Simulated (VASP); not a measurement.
A run of VASP 6.6.1 is set up as follows.

Contents of POSCAR:

```
HfC
1.0
    0.0000000000      2.3555956139      2.3555956139
    2.3555956139      0.0000000000      2.3555956139
    2.3555956139      2.3555956139      0.0000000000
Hf C
1 1
Direct
    0.5000000000      0.5000000000      0.5000000000
    0.0000000000      0.0000000000      0.0000000000
```

Contents of INCAR.step1:

```
PREC = Accurate
ENCUT = 520
EDIFF = 1E-5
ISMEAR = -1
SIGMA = 0.05
LREAL = False
LASPH = True
NELM = 60
ALGO = Normal
ISIF = 2
LWAVE = True
GGA = PE
NBANDS = 14
```

INCAR.step2

```
PREC = Accurate
ENCUT = 520
EDIFF = 1E-6
ISMEAR = -1
SIGMA = 0.05
LREAL = False
LASPH = True
NELM = 60
ALGO = Normal
ISIF = 2
LWAVE = False
LCHARG = True
GGA = PE
LHFCALC = True
AEXX = 0.25
PRECFOCK = Normal
LELF = True
LVHAR = True
ISTART = 1
NBANDS = 14
```

File KPOINTS:

```
Automatic mesh
0
Gamma
  6 6 6
```

Potentials or basis: VASP PAW PBE potentials, release 64 (Hf_pv, C).

Run with:

```sh
$ cat potpaw_PBE.64/Hf_pv/POTCAR potpaw_PBE.64/C/POTCAR > POTCAR
$ cp INCAR.step1 INCAR
$ mpirun -np 1 vasp_std > vasp.out
$ cp INCAR.step2 INCAR
$ mpirun -np 1 vasp_std > vasp.out
```

Estimate the band gap on the k mesh.

zero (bands 7 and 8 overlap by 2.12 eV).

What does it give for the pressure?

-13.3 GPa.

Caveat: the k points lie up to 0.38 Å⁻¹ apart, too coarse for converged energies and pressures of a metal; the PAW data sets were made with another functional, which shifts forces and pressure a little; spin-orbit coupling is left out, which moves the levels of the heavy elements.

Time and hardware: the PBE0 single point behind this (2 atoms in its input) took 31 min of wall time on one MPI rank of Intel Xeon Platinum 8259CL (Skylake/Cascade Lake). The host was shared with other jobs.
